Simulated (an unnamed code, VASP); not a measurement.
Sn: VASP beside the unnamed code

```xyz
1
Lattice="-1.7670 1.7676 2.1782 1.7670 -1.7676 2.1782 1.7670 1.7676 -2.1782" Properties=species:S:1:pos:R:3 pbc="T T T"
Sn    0.0000    0.0000    0.0000
```

Alike in both runs: functional r2SCAN; k mesh 16 × 16 × 16; occupations gaussian, width 0.1 eV; no spin polarisation.

The unnamed code relaxed the structure, and its values are those at the end. VASP's run is a single point on that final structure, the one shown.

|  | VASP | unnamed code |
| --- | --- | --- |
| version | VASP 6.6.1 | unnamed code |
| potentials or method | VASP PAW PBE potentials, release 64 (Sn_d) | scalar-relativistic, plane waves, PAW |
| plane-wave cutoff (eV) | 520 | 500 |
| valence electrons in the cell | 14 | 14 |

|  | VASP | unnamed code | unnamed code less VASP |
| --- | --- | --- | --- |
| gap on the k mesh at the Fermi level (eV) | none | none | - |
| pressure (GPa) | 0.0 | 0.0 | 0.00 |

VASP's potentials were made for PBE, not for r2SCAN. A gap of «none» marks a metal or a gap that the smearing closes. With one functional, cell and mesh, what is left measures potentials, basis and numerics.

How long it took:

- unnamed code: 97 s of wall time on 1 thread of an Intel Xeon Platinum 8488C (Sapphire Rapids), started by `dft run input.yaml --threads 1 --pin off --max-ram 2560MiB --backend cpu --events-out ev --progress --plain --runs-dir out`.

Each time is that of a single run on a shared host, so it is rough. The unnamed code's time covers its whole relaxation, of 7 steps. The unnamed code was a development build.
